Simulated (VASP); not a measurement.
Write the native input for VASP 6.6.1 that does the following.

| Quantity | Value |
| --- | --- |
| Task | single point |
| Functional | LDA |
| Potentials or basis | VASP PAW LDA potentials, release 64 (Cs_sv, Ca_sv, H) |
| Cutoff | 500 eV |
| k mesh | 4 × 4 × 4 |
| Occupations | gaussian, width 0.01 eV |
| Spin | no spin polarisation |
| Dipole correction | no |
| Further INCAR settings | ALGO = Normal; EDIFF = 1e-06; NBANDS = 19 |

The structure of CsCaH3 lies in POSCAR:

```
CsCaH3
1.0
    4.4945138675      0.0000000000      0.0000000000
    0.0000000000      4.4945138675      0.0000000000
    0.0000000000      0.0000000000      4.4945138675
Cs Ca H
1 1 3
Direct
    0.0000000000      0.0000000000      0.0000000000
    0.5000000000      0.5000000000      0.5000000000
    0.5000000000      0.0000000000      0.5000000000
    0.0000000000      0.5000000000      0.5000000000
    0.5000000000      0.5000000000      0.0000000000
```

One way to write it, as run:

INCAR

```
SYSTEM = CsCaH3
PREC = Accurate ; ENCUT = 500
EDIFF = 1E-6 ; ISMEAR = 0
SIGMA = 0.01 ; LREAL = .FALSE.
LASPH = .TRUE. ; NELM = 120
ALGO = Normal ; ISIF = 2
LWAVE = .FALSE. ; LCHARG = .FALSE.
NBANDS = 19 ; GGA_COMPAT = .FALSE.
```

KPOINTS

```
regular mesh
0
G
  4 4 4
  0 0 0
```

Potentials or basis: VASP PAW LDA potentials, release 64 (Cs_sv, Ca_sv, H).

Launch:

```console
$ cat potpaw_LDA.64/Cs_sv/POTCAR potpaw_LDA.64/Ca_sv/POTCAR potpaw_LDA.64/H/POTCAR > POTCAR
$ mpirun -np 1 vasp_std > vasp.out
```

It gave:

* Pressure: -0.4 GPa
* Band gap on the k mesh: 2.68 eV

Caveat: spin-orbit coupling is left out, which moves the levels of the heavy elements.

Wall time 34 s on 1 thread of Intel Xeon 8259CL (shared host), peak memory 0.18 GiB.
